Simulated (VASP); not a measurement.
Write the native input for VASP 6.6.1 that does the following.

```yaml
Task: relaxation of cell and atoms
Functional: PBE
Potentials_or_basis: VASP PAW PBE potentials, release 64 (K_sv, Pr_3, I), 4f in core
Cutoff: 500 eV
k_mesh: 2 × 2 × 2
Occupations: gaussian, width 0.15 eV
Spin: no spin polarisation
Dipole_correction: no
Mended: yes
Further_INCAR_settings: ALGO = Normal; EDIFF = 1e-07; IBRION = 2; EDIFFG = -0.08; NSW = 36; ISIF = 3
```

The structure of KPrI4 lies in POSCAR:

```
KPrI4
1.0
    0.0000000000      4.8610400100      4.8610400100
    4.8610400100      0.0000000000      4.8610400100
    4.8610400100      4.8610400100      0.0000000000
K Pr I
1 1 4
Direct
    0.0000000000      0.0000000000      0.0000000000
    0.2500000000      0.2500000000      0.2500000000
    0.1309999200      0.6230000300      0.6230000300
    0.6230000300      0.6230000300      0.6230000300
    0.6230000300      0.1309999200      0.6230000300
    0.6230000300      0.6230000300      0.1309999200
```

The cell was built from a structure type or drawn by symmetry, and may not be a known phase.

The input as run:

INCAR

```
PREC = Accurate ; ENCUT = 500
EDIFF = 1E-7 ; ISMEAR = 0
SIGMA = 0.15 ; LREAL = False
LASPH = True ; NELM = 200
ALGO = Normal ; ISIF = 3
LWAVE = False ; LCHARG = False
GGA = PE ; IBRION = 2
NSW = 36 ; EDIFFG = -0.08
GGA_COMPAT = False ; NELMIN = 4
LMAXMIX = 6
```

KPOINTS

```
Automatic mesh
0
Gamma
  2 2 2
```

Potentials or basis: VASP PAW PBE potentials, release 64 (K_sv, Pr_3, I), 4f in core.

Command:

```sh
$ cat potpaw_PBE.64/K_sv/POTCAR potpaw_PBE.64/Pr_3/POTCAR potpaw_PBE.64/I/POTCAR > POTCAR
$ mpirun -np 1 vasp_std > vasp.out
```

It gave:

```yaml
Relaxed_volume: 42.76 Å³/atom
Relaxed_cell: a = 7.133 Å, b = 7.133 Å, c = 7.133 Å, α = 60.00°, β = 60.00°, γ = 60.00°
Space_group_after_relaxing_to_0.1_Å: F-43m (No. 216)
Energy_gained_by_relaxing: 32.1 meV/atom
Ionic_steps: 3
Pressure_after_relaxing: -0.1 GPa
Largest_force_after_relaxing: 0.012 eV/Å
Band_gap_on_the_k_mesh: zero (bands 24 and 25 overlap by 0.09 eV)
```

Caveat: the k points lie up to 0.54 Å⁻¹ apart in the final cell; spin-orbit coupling is left out, which moves the levels of the heavy elements; the 4f electrons are frozen in the core, so they carry no moment and show no levels; the run has no spin polarisation.

It took 2.1 min on 1 thread of Intel(R) Xeon(R) Platinum 8488C (Sapphire Rapids), with other jobs on the host, peak memory 0.37 GiB.
